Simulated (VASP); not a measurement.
A run of VASP 6.6.1:

POSCAR

```
Ag
1.0
   -1.5525542660      1.5525542660      1.5525542660
    1.5525542660     -1.5525542660      1.5525542660
    1.5525542660      1.5525542660     -1.5525542660
Ag
1
Direct
    0.0000000000      0.0000000000      0.0000000000
```

File INCAR.step1:

```
PREC     = Accurate       # precision mode
ENCUT    = 520            # plane-wave cutoff, eV
ISMEAR   = 0              # smearing method
SIGMA    = 0.15           # smearing width, eV
LREAL    = False          # projectors in reciprocal space
LASPH    = True           # aspherical terms in the spheres
NELM     = 100            # most SCF steps
NBANDS   = 12             # bands
GGA      = PE             # functional
ALGO     = Normal         # electronic algorithm
EDIFF    = 1E-4           # SCF threshold, eV
LWAVE    = True           # write WAVECAR
LCHARG   = False          # write CHGCAR
```

The input INCAR.step2:

```
PREC     = Accurate       # precision mode
ENCUT    = 520            # plane-wave cutoff, eV
EDIFF    = 1E-6           # SCF threshold, eV
ISMEAR   = 0              # smearing method
SIGMA    = 0.15           # smearing width, eV
LREAL    = False          # projectors in reciprocal space
LASPH    = True           # aspherical terms in the spheres
NELM     = 100            # most SCF steps
ALGO     = Normal         # electronic algorithm
ISIF     = 2              # what is computed and relaxed
LWAVE    = False          # write WAVECAR
LCHARG   = False          # write CHGCAR
METAGGA  = R2SCAN         # meta-GGA
LMIXTAU  = True         
NBANDS   = 12             # bands
ISTART   = 1
```

The input KPOINTS:

```
regular mesh
0
Gamma
  26 26 26
```

Potentials or basis: VASP PAW PBE potentials, release 64 (Ag).

Launch:

```bash
$ cat potpaw_PBE.64/Ag/POTCAR > POTCAR
$ cp INCAR.step1 INCAR
$ mpirun -np 1 vasp_std > vasp.out
$ cp INCAR.step2 INCAR
$ mpirun -np 1 vasp_std > vasp.out
```

Hardware: 1 thread of AMD EPYC 7R13 Processor (Zen 3), on a shared host.

Problem. How long does it take, and how much memory?

Solution. Wall time 3.8 min on 1 thread of AMD EPYC 7R13 Processor (Zen 3), with other jobs on the host, peak memory 0.16 GiB. Counts: k points 511.
